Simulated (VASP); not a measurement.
Runs of VASP 6.6.1 on Gd. The structure is that of space group P6_3/mmc (No. 194), or close to it. The cells are those of the table. 

```tsv
task	spin	cell	k mesh	cutoff (eV)	smearing	gap on the mesh (eV)	pressure (GPa)	moment (μB)
single point	collinear, ferromagnetic start	a = 3.484, b = 3.484, c = 5.587 Å, angles 90.0, 90.0, 120.0°, 2 atoms	10 × 10 × 6	520	methfessel-paxton 0.01 eV	none	(b)	(c)
single point	collinear, ferromagnetic start	a = 3.484, b = 3.484, c = 5.587 Å, angles 90.0, 90.0, 120.0°, 2 atoms	10 × 10 × 6	520	methfessel-paxton 0.6 eV	none	-0.6	14.48
relaxation of cell and atoms	collinear, antiferromagnetic start	relaxed from a = 3.636, b = 3.636, c = 5.783 Å, angles 90.0, 90.0, 120.0°, 2 atoms	10 × 10 × 6	600	fermi-dirac 0.05 eV	none	0.0	0.00
single point	collinear, antiferromagnetic start	a = 3.527, b = 3.527, c = 5.587 Å, angles 90.0, 90.0, 120.0°, 2 atoms	14 × 14 × 8	520	fermi-dirac 0.05 eV	none	-1.3	0.00
single point	collinear, ferromagnetic start	a = 3.484, b = 3.484, c = 5.587 Å, angles 90.0, 90.0, 120.0°, 2 atoms	10 × 10 × 6	520	methfessel-paxton 0.03 eV	none	(a)	14.67
single point	collinear, ferromagnetic start	a = 3.484, b = 3.484, c = 5.587 Å, angles 90.0, 90.0, 120.0°, 2 atoms	10 × 10 × 6	520	methfessel-paxton 0.3 eV	none	-1.1	(d)
single point	collinear, ferromagnetic start	a = 3.484, b = 3.484, c = 5.587 Å, angles 90.0, 90.0, 120.0°, 2 atoms	10 × 10 × 6	520	methfessel-paxton 0.2 eV	none	-0.2	14.65
single point	collinear, ferromagnetic start	a = 3.484, b = 3.484, c = 5.587 Å, angles 90.0, 90.0, 120.0°, 2 atoms	10 × 10 × 6	520	methfessel-paxton 0.1 eV	none	-0.1	14.68
```

Alike in all rows: level LDA; potentials or basis VASP PAW PBE potentials, release 64 (Gd).

Q: Estimate the missing entries.

A: (a) -0.4; (b) 0.1; (c) 14.72; (d) 14.60.

Caveats: the PAW data sets were made with another functional, which shifts forces and pressure a little; spin-orbit coupling is left out, which moves the levels of the heavy elements; semilocal functionals describe open f shells poorly, which spoils levels, moments and volumes; the antiferromagnetic order is the one typed at the start, and another may lie lower (at least some runs); so wide a smearing shifts energies and pressures (at least some runs).

A k mesh can miss the band edges, and the runs leave out spin-orbit coupling on Gd.

A gap of «none» marks levels without a gap at the run's occupations.

Wall time of the runs with 2 atoms in the input: LDA single point (7 runs), 8.4 to 17 min each; LDA cell relaxation, 55 min. They ran on one MPI rank of various AMD EPYC and Intel Xeon processors. Launch command: `mpirun -np 1 vasp_std > vasp.out`. Each time covers all that its run computed. The hosts were shared with other jobs, which can slow a run.
